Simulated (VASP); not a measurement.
# SiO2 (I-42d) in VASP: notebook

The runs below take SiO2 through single point, with r2SCAN.

Everything below comes from runs of VASP 6.6.1. Logs are shortened: lines on timing, memory, paths and dates and some standing lists are left out, and cuts for length are marked.

**1. The cell of the first run**

It takes space group I-42d (No. 122, tetragonal). The conventional cell has a = 4.946 Å, b = 4.946 Å, c = 7.313 Å, α = 90.00°, β = 90.00°, γ = 90.00°. Within 2.1 Å of Si (site symmetry -4) lie 4 O at 1.61 Å. O (site symmetry 2) has 2 Si at 1.61 Å within 2.1 Å.

**2. Single point, r2SCAN**

Input file POSCAR:

```
SiO2
1.0
   -2.4732446225      2.4732446225      3.6563571980
    2.4732446225     -2.4732446225      3.6563571980
    2.4732446225      2.4732446225     -3.6563571980
Si O
2 4
Direct
    0.0000000000      0.0000000000      0.0000000000
    0.7500000000      0.2500000000      0.5000000000
    0.9731664815      0.6250000000      0.8481664815
    0.3750000000      0.2231664815      0.3481664815
    0.7768335185      0.1250000000      0.1518335185
    0.8750000000      0.0268335185      0.6518335185
```

Input file INCAR.step1:

```
SYSTEM = SiO2
ALGO = Normal
EDIFF = 1E-4
ENCUT = 520
GGA = PE
ISMEAR = 0
LASPH = .TRUE.
LCHARG = .FALSE.
LREAL = .FALSE.
LWAVE = .TRUE.
NBANDS = 25
NELM = 80
PREC = Accurate
SIGMA = 0.02
```

Input file INCAR.step2:

```
SYSTEM = SiO2
ALGO = Normal
EDIFF = 1E-7
ENCUT = 520
ISIF = 2
ISMEAR = 0
ISTART = 1
LASPH = .TRUE.
LCHARG = .FALSE.
LMIXTAU = .TRUE.
LREAL = .FALSE.
LWAVE = .FALSE.
METAGGA = R2SCAN
NBANDS = 25
NELM = 80
PREC = Accurate
SIGMA = 0.02
```

Input file KPOINTS:

```
k-points
0
G
  8 8 8
  0 0 0
```

Potentials or basis: VASP PAW PBE potentials, release 64 (Si, O).

Run with:

```sh
$ cat potpaw_PBE.64/Si/POTCAR potpaw_PBE.64/O/POTCAR > POTCAR
$ cp INCAR.step1 INCAR
$ mpirun -np 1 vasp_std > vasp.out
$ cp INCAR.step2 INCAR
$ mpirun -np 1 vasp_std > vasp.out
```

OUTCAR:

```text
SYSTEM = SiO2
   EDIFF = 1E-7
   ENCUT = 520
   ISIF = 2
   ISMEAR = 0
   ISTART = 1
   LASPH = .TRUE.
   LREAL = .FALSE.
   METAGGA = R2SCAN
   NELM = 80
   PREC = Accurate

 ion  position               nearest neighbor table
   1  0.000  0.000  0.000-   4 1.61   3 1.61   5 1.61   6 1.61   2 3.08   2 3.08   2 3.08   2 3.08

   2  0.750  0.250  0.500-   3 1.61   4 1.61   5 1.61   6 1.61   1 3.08   1 3.08   1 3.08   1 3.08

   3  0.973  0.625  0.848-   2 1.61   1 1.61
   4  0.375  0.223  0.348-   1 1.61   2 1.61
   5  0.777  0.125  0.152-   1 1.61   2 1.61
   6  0.875  0.027  0.652-   1 1.61   2 1.61

  LATTYP: Found a body centered tetragonal cell.
 ALAT       =     4.9464892450
 C/A-ratio  =     1.4783645600

  Lattice vectors:

 A1 = (  -2.4732446225,   2.4732446225,   3.6563571980)
 A2 = (   2.4732446225,  -2.4732446225,   3.6563571980)
 A3 = (   2.4732446225,   2.4732446225,  -3.6563571980)

Analysis of symmetry for initial positions (statically):
=====================================================================
 Subroutine PRICEL returns:
 Original cell was already a primitive cell.

 Routine SETGRP: Setting up the symmetry group for a
 body centered tetragonal supercell.

 Subroutine GETGRP returns: Found  8 space group operations
 (whereof  4 operations were pure point group operations)
 out of a pool of 16 trial point group operations.

The static configuration has the point symmetry S_4 .
 The point group associated with its full space group is D_2d.

Analysis of symmetry for dynamics (positions and initial velocities):
=====================================================================
 Subroutine PRICEL returns:
 Original cell was already a primitive cell.

 Routine SETGRP: Setting up the symmetry group for a
 body centered tetragonal supercell.

 Subroutine GETGRP returns: Found  8 space group operations
 (whereof  4 operations were pure point group operations)
 out of a pool of 16 trial point group operations.

The dynamic configuration has the point symmetry S_4 .
 The point group associated with its full space group is D_2d.

 Subroutine INISYM returns: Found  8 space group operations
 (whereof  4 operations are pure point group operations),
 and found     1 'primitive' translations

----------------------------------------------------------------------------------------

                                     Primitive cell

  volume of cell :      89.4629

  direct lattice vectors                    reciprocal lattice vectors
    -2.473244623  2.473244623  3.656357198     0.000000000  0.202163585  0.136748127
     2.473244623 -2.473244623  3.656357198     0.202163585  0.000000000  0.136748127
     2.473244623  2.473244623 -3.656357198     0.202163585  0.202163585  0.000000000

  length of vectors
     5.059923506  5.059923506  5.059923506     0.244070001  0.244070001  0.285902484

  position of ions in fractional coordinates (direct lattice)
     0.000000000  0.000000000  0.000000000
     0.750000000  0.250000000  0.500000000
     0.973166482  0.625000000  0.848166482
     0.375000000  0.223166482  0.348166482
     0.776833518  0.125000000  0.151833518
     0.875000000  0.026833518  0.651833518

  ion indices of the primitive-cell ions
   primitive index   ion index
                 1           1
                 2           2
                 3           3
                 4           4
                 5           5
                 6           6

----------------------------------------------------------------------------------------

 KPOINTS: k-points

Automatic generation of k-mesh.
 Grid dimensions read from file:
 generate k-points for:    8    8    8

 Generating k-lattice:

  Cartesian coordinates                     Fractional coordinates (reciprocal lattice)
     0.000000000  0.025270448  0.017093516     0.125000000 -0.000000000  0.000000000
     0.025270448  0.000000000  0.017093516    -0.000000000  0.125000000  0.000000000
     0.025270448  0.025270448  0.000000000     0.000000000  0.000000000  0.125000000

  Length of vectors
     0.030508750  0.030508750  0.035737811

  Shift w.r.t. Gamma in fractional coordinates (k-lattice)
     0.000000000  0.000000000  0.000000000

 Subroutine IBZKPT returns following result:
 ===========================================

 Found     59 irreducible k-points:

 Following reciprocal coordinates:
            Coordinates               Weight
  0.000000  0.000000  0.000000      1.000000
  0.125000  0.000000  0.000000      8.000000
  0.250000  0.000000  0.000000      8.000000
  0.375000  0.000000 -0.000000      8.000000
  0.500000  0.000000  0.000000      4.000000
  0.125000  0.125000  0.000000      8.000000
[... 16 lines left out ...]
  0.250000  0.125000  0.125000     16.000000
  0.375000  0.125000  0.125000      8.000000
 [... further k-points ...]
   k-points           NKPTS =     59   k-points in BZ     NKDIM =     59   number of bands    NBANDS=     25
   number of dos      NEDOS =    301   number of ions     NIONS =      6
   total plane-waves  NPLWV =  64000
   dimension x,y,z NGX =    40 NGY =   40 NGZ =   40
   dimension x,y,z NGXF=    80 NGYF=   80 NGZF=   80
   ions per type =               2   4
   NGX,Y,Z   is equivalent  to a cutoff of  13.14, 13.14, 13.14 a.u.
   NGXF,Y,Z  is equivalent  to a cutoff of  26.28, 26.28, 26.28 a.u.
 SYSTEM =  SiO2
   PREC   = accura    normal or accurate (medium, high low for compatibility)
   ISTART =      1    job   : 0-new  1-cont  2-samecut
   ICHARG =      0    charge: 1-file 2-atom 10-const
   ISPIN  =      1    spin polarized calculation?
   LNONCOLLINEAR =      F non collinear calculations
   LSORBIT =      F    spin-orbit coupling
   LASPH  =      T    aspherical Exc in radial PAW
   ENCUT  =  520.0 eV  38.22 Ry    6.18 a.u.   9.41  9.41  9.41*2*pi/ulx,y,z
   NELM   =     80;   NELMIN=  2; NELMDL=  0     # of ELM steps
   EDIFF  = 0.1E-06   stopping-criterion for ELM
   LREAL  =      F    real-space projection
   EDIFFG = 0.1E-05   stopping-criterion for IOM
   NSW    =      0    number of steps for IOM
   IBRION =     -1    ionic relax: 0-MD 1-quasi-New 2-CG
   NFREE  =      0    steps in history (QN), initial steepest desc. (CG)
   ISIF   =      2    stress and relaxation
   ISYM   =      2    0-nonsym 1-usesym 2-fastsym
   POTIM  = 0.5000    time-step for ionic-motion
   TEBEG  =    0.0;   TEEND  =   0.0 temperature during run
   PSTRESS=    0.0 pullay stress
   NELECT =      32.0000    total number of electrons
   NUPDOWN=      -1.0000    fix difference up-down
   EMIN   =  10.00;   EMAX   =-10.00  energy-range for DOS
   EFERMI =   0.00;   METHOD = LEGACY
   ISMEAR =     0;   SIGMA  =   0.02  broadening in eV -4-tet -1-fermi 0-gaus
   EFERMI_NEDOS =   21; number of points for ismear=-14 and -15
   IALGO  =     38    algorithm
   IMIX   =      4    mixing-type and parameters
     AMIX     =   0.40;   BMIX     =  1.00
     AMIX_MAG =   1.60;   BMIX_MAG =  1.00
  volume/ion in A,a.u.               =      14.91       100.62
  Fermi-wavevector in a.u.,A,eV,Ry     =   1.162101  2.196053 18.374381  1.350479
  Thomas-Fermi vector in A             =   2.298666
   LORBIT       =      0    0 simple, 1 ext, 2 COOP (PROOUT), +10 PAW based schemes
   METAGGA = R2SCAN    functional components
   LHFCALC =     F    Hartree Fock is set to
   AEXX    =    0.0000 exact exchange contribution
   IVDW    =     0    specifies the selected vdW correction
   LEPSILON=     F    determine dielectric tensor
   LRPA    =     F    only Hartree local field effects (RPA)
 non-spin polarized calculation
 Gauss-broadening in eV      SIGMA  =   0.02
  energy-cutoff  :      520.00
  volume of cell :       89.46
 maximum number of plane-waves:      2429
 NGX is ok and might be reduce to    40

 number of electron      32.0000004 magnetization

 Free energy of the ion-electron system (eV)
  ---------------------------------------------------
  ext. energy  EPLUGINS =         0.00000000
  ---------------------------------------------------
  free energy    TOTEN  =       -59.58833705 eV

  energy without entropy =      -59.58833705  energy(sigma->0) =      -59.58833705

 E-fermi :  -0.7376     XC(G=0):  -8.6120

 val. band max:       -0.8625972804   @ k =   0.0000   0.0000   0.0000
 cond. band min:       5.6925826005   @ k =   0.0000   0.0000   0.0000
 fundamental gap:      6.5551798809
 Fermi energy:        -0.7375977041

 k-point     1 :       0.0000    0.0000    0.0000
  band No.  band energies     occupation
      1     -21.0622      2.00000
      2     -19.0145      2.00000
      3     -19.0145      2.00000
      4     -18.9561      2.00000
      5     -10.1551      2.00000
      6      -6.4664      2.00000
[... 17 lines left out ...]
     24      12.9584      0.00000
     25      13.4793      0.00000

 k-point     2 :       0.1250    0.0000    0.0000
  band No.  band energies     occupation
      1     -21.0147      2.00000
      2     -19.0802      2.00000
      3     -19.0172      2.00000
      4     -18.9716      2.00000
      5     -10.0339      2.00000
      6      -6.4995      2.00000
[... 17 lines left out ...]
     24      12.9271      0.00000
     25      13.6517      0.00000

 k-point     3 :       0.2500    0.0000    0.0000
  band No.  band energies     occupation
      1     -20.8834      2.00000
      2     -19.2801      2.00000
      3     -19.0232      2.00000
      4     -18.9831      2.00000
      5      -9.7174      2.00000
      6      -6.6391      2.00000
[... 17 lines left out ...]
     24      13.1984      0.00000
     25      13.4534      0.00000

 k-point     4 :       0.3750    0.0000   -0.0000
  band No.  band energies     occupation
      1     -20.7128      2.00000
      2     -19.5209      2.00000
      3     -19.0284      2.00000
      4     -18.9918      2.00000
      5      -9.3485      2.00000
      6      -6.8434      2.00000
[... 17 lines left out ...]
     24      12.9205      0.00000
     25      14.0466      0.00000

 k-point     5 :       0.5000    0.0000    0.0000
  band No.  band energies     occupation
      1     -20.6195      2.00000
      2     -19.6427      2.00000
      3     -19.0301      2.00000
      4     -18.9954      2.00000
      5      -9.1701      2.00000
      6      -6.9546      2.00000
[... 17 lines left out ...]
     24      13.3878      0.00000
     25      13.5730      0.00000

 k-point     6 :       0.1250    0.1250    0.0000
  band No.  band energies     occupation
      1     -20.9383      2.00000
      2     -19.1894      2.00000
      3     -19.0226      2.00000
      4     -18.9872      2.00000
      5      -9.8408      2.00000
      6      -6.5949      2.00000
[... 17 lines left out ...]
     24      13.0578      0.00000
     25      13.8794      0.00000
[... 393 lines left out ...]
 k-point    21 :       0.5000    0.5000    0.0000
  band No.  band energies     occupation
      1     -20.1537      2.00000
      2     -20.1537      2.00000
      3     -19.0250      2.00000
      4     -19.0250      2.00000
      5      -8.2008      2.00000
      6      -8.2008      2.00000
[... 17 lines left out ...]
     24      11.7832      0.00000
     25      13.3876      0.00000

 k-point    22 :       0.1250    0.1250    0.1250
  band No.  band energies     occupation
      1     -20.7640      2.00000
      2     -19.4478      2.00000
      3     -19.0296      2.00000
      4     -18.9891      2.00000
      5      -9.4468      2.00000
      6      -6.9729      2.00000
[... 17 lines left out ...]
     24      12.8848      0.00000
     25      13.4580      0.00000

 k-point    23 :       0.2500    0.1250    0.1250
  band No.  band energies     occupation
      1     -20.5904      2.00000
      2     -19.6714      2.00000
      3     -19.0344      2.00000
      4     -19.0001      2.00000
      5      -9.0773      2.00000
      6      -7.2431      2.00000
[... 17 lines left out ...]
     24      12.9792      0.00000
     25      13.5736      0.00000

 k-point    24 :       0.3750    0.1250    0.1250
  band No.  band energies     occupation
      1     -20.4882      2.00000
      2     -19.7943      2.00000
      3     -19.0358      2.00000
      4     -19.0050      2.00000
      5      -8.8798      2.00000
      6      -7.3995      2.00000
[... 17 lines left out ...]
     24      13.3243      0.00000
     25      13.7464      0.00000

 [... further k-points ...]

------------------------ aborting loop because EDIFF is reached ----------------------------------------

  FORCE on cell =-STRESS in cart. coord.  units (eV):
  Direction    XX          YY          ZZ          XY          YZ          ZX
  --------------------------------------------------------------------------------------
  -------------------------------------------------------------------------------------
  Total        0.0870735      0.0870735      0.1157448      0.0000000      0.0000000      0.0000000
  in kB        1.5593870      1.5593870      2.0728564      0.0000000      0.0000000      0.0000000
  external PRESSURE =       1.7305434 kB  Pullay stress =       0.0000000 kB

 VOLUME and BASIS-vectors are now :
 -----------------------------------------------------------------------------
  energy-cutoff  :      520.00
  volume of cell :       89.46
      direct lattice vectors                 reciprocal lattice vectors
    -2.473244623  2.473244623  3.656357198     0.000000000  0.202163585  0.136748127
     2.473244623 -2.473244623  3.656357198     0.202163585  0.000000000  0.136748127
     2.473244623  2.473244623 -3.656357198     0.202163585  0.202163585  0.000000000

 POSITION                                       TOTAL-FORCE (eV/Angst)
 -----------------------------------------------------------------------------------
      0.00000      0.00000      0.00000        -0.000000      0.000000      0.000000
      0.00000      2.47324      1.82818        -0.000000      0.000000      0.000000
      1.23662      2.95882      2.74227        -0.000000      0.000693     -0.000000
      0.48558      1.23662      0.91409         0.000693      0.000000     -0.000000
     -1.23662      1.98767      2.74227        -0.000000     -0.000693      0.000000
     -0.48558      3.70987      0.91409        -0.000693     -0.000000      0.000000
 -----------------------------------------------------------------------------------
    total drift:                                0.000012      0.000012     -0.000001

  FREE ENERGIE OF THE ION-ELECTRON SYSTEM (eV)
  ---------------------------------------------------
  free  energy   TOTEN  =       -59.5883370530 eV

  energy  without entropy=      -59.5883370530  energy(sigma->0) =      -59.58833705
```

Run time: 6.2 min. Hardware: 1 thread of Intel Xeon Platinum 8488C (Sapphire Rapids), shared host; peak memory 0.3 GiB.

What came out:

```yaml
Free_energy: -59.5883 eV
Pressure: 0.2 GPa
Band_gap_on_the_k_mesh: 6.56 eV
```

Caveat: the PAW data sets were made with another functional, which shifts forces and pressure a little.

**3. Single point, r2SCAN**

Input file POSCAR:

```
SiO2
1.0
    0.0000000000     -4.9464892066      0.0000000000
   -4.9464892066      0.0000000000      0.0000000000
    0.0000000000      0.0000000000     -7.3127144138
Si O
4 8
Direct
    0.0000000000      0.0000000000      0.0000000000
    0.5000000000      0.5000000000      0.5000000000
    0.0000000000      0.5000000000      0.2500000000
    0.5000000000      1.0000000000      0.7500000000
    0.9018335122      0.2500000000      0.1250000000
    0.4018335122      0.7500000000      0.6250000000
    0.2500000000      0.4018335122      0.3750000000
    0.7500000000      0.9018335122      0.8750000000
    0.0981664878      0.7500000000      0.1250000000
    0.5981664878      0.2500000000      0.6250000000
    0.7500000000      0.5981664878      0.3750000000
    0.2500000000      0.0981664878      0.8750000000
```

Input file INCAR.step1:

```
PREC = Accurate ; ENCUT = 660
ISMEAR = 0 ; SIGMA = 0.05
LREAL = F ; LASPH = T
NELM = 120 ; NBANDS = 44
GGA = PE ; ALGO = Normal
EDIFF = 1E-5 ; LWAVE = T
LCHARG = F ; GGA_COMPAT = F
```

Input file INCAR.step2:

```
PREC = Accurate ; ENCUT = 660
EDIFF = 1E-6 ; ISMEAR = 0
SIGMA = 0.05 ; LREAL = F
LASPH = T ; NELM = 120
ALGO = Normal ; ISIF = 2
LWAVE = F ; LCHARG = F
METAGGA = R2SCAN ; LMIXTAU = T
NBANDS = 44 ; ISTART = 1
GGA_COMPAT = F
```

Input file KPOINTS:

```
Automatic mesh
0
Gamma
  4 4 4
```

Potentials or basis: VASP PAW PBE potentials, release 64 (Si, O).

Run with:

```sh
$ cat potpaw_PBE.64/Si/POTCAR potpaw_PBE.64/O/POTCAR > POTCAR
$ cp INCAR.step1 INCAR
$ mpirun -np 1 vasp_std > vasp.out
$ cp INCAR.step2 INCAR
$ mpirun -np 1 vasp_std > vasp.out
```

It took 10 min on 1 thread of Oxide Virtual Turin-like, shared host; peak memory 0.41 GiB.

Results (log left out):

```yaml
Free_energy: -119.2400 eV
Pressure: -0.1 GPa
Largest_force: 0.007 eV/Å
Band_gap_on_the_k_mesh: 6.56 eV
```

Forces in eV/Å, atoms in the order of the input:
```
Si   0.000  0.000  0.000
Si   0.000  0.000  0.000
Si   0.000  0.000  0.000
Si   0.000  0.000  0.000
O    0.000 -0.007  0.000
O    0.000 -0.007  0.000
O   -0.007  0.000  0.000
O   -0.007  0.000  0.000
O    0.000  0.007  0.000
O    0.000  0.007  0.000
O    0.007  0.000  0.000
O    0.007  0.000  0.000
```

Levels at points of the mesh, in eV from the valence-band top:
| k point | band 29 | band 30 | band 31 | band 32 | band 33 | band 34 | band 35 | band 36 |
| --- | --- | --- | --- | --- | --- | --- | --- | --- |
| (0.00, 0.00, 0.00) | -0.32 | -0.32 | 0.00 | 0.00 | 6.56 | 9.63 | 9.63 | 9.70 |
| (0.50, 0.00, 0.00) | -0.65 | -0.65 | -0.17 | -0.17 | 8.65 | 8.65 | 10.36 | 10.36 |
| (0.50, 0.50, 0.00) | -0.34 | -0.34 | -0.34 | -0.34 | 9.87 | 9.87 | 9.87 | 9.87 |
| (0.00, 0.00, 0.50) | -0.19 | -0.19 | -0.19 | -0.19 | 7.69 | 7.69 | 9.96 | 9.96 |
| (0.50, 0.00, 0.50) | -0.49 | -0.49 | -0.14 | -0.14 | 9.07 | 9.07 | 9.60 | 9.60 |
| (0.50, 0.50, 0.50) | -0.45 | -0.45 | -0.45 | -0.45 | 10.24 | 10.24 | 10.24 | 10.24 |

Caveat: the PAW data sets were made with another functional, which shifts forces and pressure a little. A k mesh can miss the band edges.
